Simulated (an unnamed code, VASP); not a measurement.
## Zn2CdTe3 in VASP and in the unnamed code

```xyz
6
Lattice="-2.7685 2.7685 5.4928 2.7685 -2.7685 5.4928 2.7685 2.7685 -5.4928" Properties=species:S:1:pos:R:3 pbc="T T T"
Zn    0.0000    0.0000    8.2307
Zn    0.0000    0.0000    2.7548
Cd    0.0000    0.0000    5.4928
Te    0.0000    2.7685    2.7464
Te    2.7685    0.0000    2.7464
Te    0.0000    0.0000    0.0000
```

Alike in both runs: functional PBE; k mesh 4 × 4 × 4; occupations gaussian, width 0.1 eV; no spin polarisation.

The unnamed code relaxed the structure, and its values are those at the end. VASP's run is a single point on that final structure, the one shown.

|  | VASP | unnamed code |
| --- | --- | --- |
| version | VASP 6.6.1 | unnamed code |
| potentials or method | VASP PAW PBE potentials, release 64 (Zn, Cd, Te) | scalar-relativistic, plane waves, PAW |
| plane-wave cutoff (eV) | 520 | 420 |
| valence electrons in the cell | 54 | 92 |

VASP gave:

| Item | Value |
| --- | --- |
| gap on the k mesh at the Fermi level (eV) | none |
| pressure (GPa) | 0.1 |
| rms of the force components (eV/Å) | 0.016 |

Estimate the unnamed code's values.

gap on the k mesh at the Fermi level (eV): none; pressure (GPa): 0.0; rms of the force components (eV/Å): 0.013.

A gap of «none» marks a metal or a gap that the smearing closes. With one functional, cell and mesh, what is left measures potentials, basis and numerics. VASP's potentials hold 54 valence electrons a cell and the unnamed code's 92, so a difference there can come from the potentials and not from the codes.

The k mesh is coarse, so the values compare programs but aren't converged. Spin-orbit coupling is off throughout.

Cost of the runs:

|  | VASP | unnamed code |
| --- | --- | --- |
| wall time | not given | 41 s |
| run on | 1 core | 1 thread |
| processor | AMD EPYC 9R45 (Zen 5) | Intel Xeon Platinum 8488C (Sapphire Rapids) |
| launch command | `mpirun -np 1 vasp_std > vasp.out` | `dft run input.yaml --threads 1 --pin off --max-ram 2560MiB --backend cpu --events-out ev --progress --plain --runs-dir out` |

Each time is that of a single run on a shared host, so it is rough. The unnamed code's time covers its whole relaxation, of 6 steps. The unnamed code was a development build. These times show the scale of the cost.
